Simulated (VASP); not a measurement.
A run of VASP 6.6.1 is set up as follows.

Contents of POSCAR:

```
BAs
1.0
    0.0000000000      2.3885000000      2.3885000000
    2.3885000000      0.0000000000      2.3885000000
    2.3885000000      2.3885000000      0.0000000000
B As
1 1
Direct
    0.0000000000      0.0000000000      0.0000000000
    0.2500000000      0.2500000000      0.2500000000
```

File INCAR.step1:

```
SYSTEM = BAs
  ALGO = Normal
  EDIFF = 1E-5
  ENCUT = 550
  GGA = PE
  GGA_COMPAT = .FALSE.
  ISMEAR = -1
  LASPH = .TRUE.
  LCHARG = .FALSE.
  LREAL = .FALSE.
  LWAVE = .TRUE.
  NBANDS = 11
  NELM = 120
  PREC = Accurate
  SIGMA = 0.05
```

Contents of INCAR.step2:

```
SYSTEM = BAs
  ALGO = Normal
  EDIFF = 1E-6
  ENCUT = 550
  GGA_COMPAT = .FALSE.
  ISIF = 2
  ISMEAR = -1
  ISTART = 1
  LASPH = .TRUE.
  LCHARG = .FALSE.
  LMIXTAU = .TRUE.
  LREAL = .FALSE.
  LWAVE = .FALSE.
  METAGGA = R2SCAN
  NBANDS = 11
  NELM = 120
  PREC = Accurate
  SIGMA = 0.05
```

The input KPOINTS:

```
k-points
0
G
  6 6 6
  0 0 0
```

Potentials or basis: VASP PAW PBE potentials, release 64 (B, As).

Run with:

```sh
$ cat potpaw_PBE.64/B/POTCAR potpaw_PBE.64/As/POTCAR > POTCAR
$ cp INCAR.step1 INCAR
$ mpirun -np 1 vasp_std > vasp.out
$ cp INCAR.step2 INCAR
$ mpirun -np 1 vasp_std > vasp.out
```

**Question.** Estimate the band gap on the k mesh.

**Answer.** 1.46 eV (least direct gap 3.44 eV).

**Question.** Estimate the pressure.

**Answer.** 0.9 GPa.

Caveat: the PAW data sets were made with another functional, which shifts forces and pressure a little. r2SCAN opens gaps a little over a GGA but as a rule still falls short of measured ones.

Run time: the r2SCAN single point behind this (2 atoms in its input) needed 23 s (wall time) on one MPI rank of Intel Xeon Platinum 8375C (Ice Lake). The host was shared, so the time is rough.
